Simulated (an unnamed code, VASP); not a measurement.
**GeAu2 in VASP and in the unnamed code**

```xyz
6
Lattice="0.0000 3.9222 3.9222 3.9222 0.0000 3.9222 3.9222 3.9222 0.0000" Properties=species:S:1:pos:R:3 pbc="T T T"
Ge    0.0000    0.0000    0.0000
Ge    1.9611    1.9611    1.9611
Au    4.9027    4.9027    4.9027
Au    4.9027    2.9416    2.9416
Au    2.9416    2.9416    4.9027
Au    2.9416    4.9027    2.9416
```

Alike in both runs: functional PBE; k mesh 4 × 4 × 4; occupations gaussian, width 0.1 eV; no spin polarisation.

The unnamed code relaxed the structure, and its values are those at the end. VASP's run is a single point on that final structure, the one shown.

|  | VASP | unnamed code |
| --- | --- | --- |
| version | VASP 6.6.1 | unnamed code |
| potentials or method | VASP PAW PBE potentials, release 64 (Ge_d, Au) | scalar-relativistic, plane waves, PAW |
| plane-wave cutoff (eV) | 520 | 420 |
| valence electrons in the cell | 72 | 104 |

|  | VASP | unnamed code | unnamed code less VASP |
| --- | --- | --- | --- |
| gap on the k mesh at the Fermi level (eV) | 0.29 | 0.29 | 0.000 |
| least direct gap on the mesh (eV) | 0.29 | 0.30 | +0.005 |
| pressure (GPa) | -0.2 | 0.0 | +0.17 |

The functional is the same, so the differences come from potentials, cutoffs and numerics. VASP's potentials hold 72 valence electrons a cell and the unnamed code's 104, so a difference there can come from the potentials and not from the codes.

Neither program's run includes spin-orbit coupling.

Cost of the runs:

- unnamed code: 17 s of wall time on 1 thread of an Intel Xeon Platinum 8375C (Ice Lake), started by `dft run input.yaml --threads 1 --pin off --max-ram 2560MiB --backend cpu --events-out ev --progress --plain --runs-dir out`.

Each time is that of a single run on a host shared with other jobs, which can slow it. The unnamed code's time covers its whole relaxation, of 5 steps. The unnamed code was a development build. These times show the scale of the cost.
